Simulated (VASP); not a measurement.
Write the native input for VASP 6.6.1 that does the following.

```yaml
Task: single point
Functional: r2SCAN
Potentials_or_basis: VASP PAW PBE potentials, release 64 (Na_pv, Cl)
Cutoff: 550 eV
k_mesh: 4 × 4 × 4
Occupations: gaussian, width 0.01 eV
Spin: no spin polarisation
Dipole_correction: no
Further_INCAR_settings: ALGO = Normal; EDIFF = 1e-06; NBANDS = 14
```

The system is NaCl.

```
Na Cl
1.0
     3.45955    0.00000    0.00000
     0.00000    3.45955    0.00000
     0.00000    0.00000    3.45955
Na Cl
1 1
Direct
  0.00000 0.00000 0.00000
  0.50000 0.50000 0.50000
```

One way to write it, as run:

POSCAR

```
NaCl
1.0
    3.4595458397      0.0000000000      0.0000000000
    0.0000000000      3.4595458397      0.0000000000
    0.0000000000      0.0000000000      3.4595458397
Na Cl
1 1
Direct
    0.0000000000      0.0000000000      0.0000000000
    0.5000000000      0.5000000000      0.5000000000
```

INCAR.step1

```
SYSTEM = NaCl
  PREC = Accurate
  ENCUT = 550
  ISMEAR = 0
  SIGMA = 0.01
  LREAL = .False.
  LASPH = .True.
  NELM = 120
  NBANDS = 14
  GGA = PE
  ALGO = Normal
  EDIFF = 1E-5
  LWAVE = .True.
  LCHARG = .False.
  GGA_COMPAT = .False.
```

INCAR.step2

```
SYSTEM = NaCl
  PREC = Accurate
  ENCUT = 550
  EDIFF = 1E-6
  ISMEAR = 0
  SIGMA = 0.01
  LREAL = .False.
  LASPH = .True.
  NELM = 120
  ALGO = Normal
  ISIF = 2
  LWAVE = .False.
  LCHARG = .False.
  METAGGA = R2SCAN
  LMIXTAU = .True.
  NBANDS = 14
  ISTART = 1
  GGA_COMPAT = .False.
```

KPOINTS

```
Automatic mesh
0
Gamma
  4 4 4
  0 0 0
```

Potentials or basis: VASP PAW PBE potentials, release 64 (Na_pv, Cl).

Run with:

```bash
$ cat potpaw_PBE.64/Na_pv/POTCAR potpaw_PBE.64/Cl/POTCAR > POTCAR
$ cp INCAR.step1 INCAR
$ mpirun -np 1 vasp_std > vasp.out
$ cp INCAR.step2 INCAR
$ mpirun -np 1 vasp_std > vasp.out
```

It gave:

- Pressure: -0.2 GPa
- Band gap on the k mesh: 4.95 eV (least direct gap 5.48 eV)

Caveat: the k points lie up to 0.45 Å⁻¹ apart; the PAW data sets were made with another functional, which shifts forces and pressure a little.

Run time: 11 s on 1 thread of Intel(R) Xeon(R) 6975P-C (Granite Rapids), on a shared host, peak memory 0.15 GiB.
